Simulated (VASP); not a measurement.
## BN: single point with r2SCAN

The system is BN.

```
B N
1.0
     2.60096    0.00000    0.00000
    -1.30048    2.25250    0.00000
     0.00000    0.00000    6.70928
B N
2 2
Direct
  0.33333 0.66667 0.25000
  0.66667 0.33333 0.75000
  0.33333 0.66667 0.75000
  0.66667 0.33333 0.25000
```

This cell differs from its parent crystal: biaxial strain in the a-b plane: +4.0 %.

```
Program             : VASP 6.6.1
Task                : single point
Functional          : r2SCAN
Potentials or basis : VASP PAW PBE potentials, release 64 (B, N)
Cutoff              : 520 eV
k mesh              : 12 × 12 × 4
Occupations         : gaussian, width 0.02 eV
Spin                : no spin polarisation
```

| Quantity | Value |
| --- | --- |
| Pressure | -23.7 GPa |
| Band gap on the k mesh | 4.66 eV (least direct gap 5.02 eV) |

Stress tensor (GPa, compression positive):
```
-35.72   0.00   0.00
  0.00 -35.72   0.00
  0.00   0.00   0.25
```

Levels at points of the mesh, in eV from the valence-band top:
```
           k point  band 6  band 7  band 8  band 9  band 10  band 11
(0.00, 0.00, 0.00)   -1.48   -1.44   -1.44    5.49    10.50    11.04
(0.50, 0.00, 0.00)   -4.04   -1.35   -0.35    4.66     6.00     9.12
(0.00, 0.00, 0.50)   -1.46   -1.46   -1.46    7.75     7.75    11.41
(0.50, 0.00, 0.50)   -4.08   -0.83   -0.83    5.09     5.09     9.41
```

It took 52 s on 1 thread of Intel(R) Xeon(R) 6975P-C (Granite Rapids) (shared host), peak memory 0.17 GiB.

Caveat: the cell differs from its parent crystal (biaxial strain in the a-b plane: +4.0 %); the stress differs along the axes, from -36 to 0 GPa; the PAW data sets were made with another functional, which shifts forces and pressure a little. A k mesh can miss the band edges.
